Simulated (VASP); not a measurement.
Crystal: RaH2.

```xyz
3
Lattice="-2.3180 2.3180 3.2720 2.3180 -2.3180 3.2720 2.3180 2.3180 -3.2720" Properties=species:S:1:pos:R:3 pbc="T T T"
Ra    0.0000    0.0000    0.0000
H     0.0000    2.3180    1.6360
H     2.3180    0.0000    1.6360
```

Base run:

```yaml
Program: VASP 6.6.1
Functional: PBE
Potentials_or_basis: VASP PAW PBE potentials, release 64 (Ra_sv, H)
Cutoff: 500 eV
k_mesh: 6 × 6 × 6
Occupations: gaussian, width 0.05 eV
Spin: no spin polarisation
```

Its results: band gap on the k mesh 1.62 eV (least direct gap 1.87 eV); pressure -0.1 GPa.

Question: The run is repeated on the same cell with these changes: functional from PBE to PBEsol; k mesh from 6 × 6 × 6 to 8 × 8 × 8. What comes out?

Answer: Band gap on the k mesh 1.37 eV (least direct gap 1.65 eV); pressure -1.2 GPa.

Several settings changed at once.

Caveats: spin-orbit coupling is left out, which moves the levels of the heavy elements; the PAW data sets were made with another functional, which shifts forces and pressure a little (at least some runs).

A k mesh can miss the band edges.

Wall-clock times with 3 atoms in the input: PBEsol single point, 2.2 min; PBE single point, 2.7 min. They ran on one MPI rank of Intel Xeon 8259CL. Launch command: `mpirun -np 1 vasp_std > vasp.out`. The times give a sense of scale, and aren't a controlled comparison. The hosts were shared with other jobs, which can slow a run.
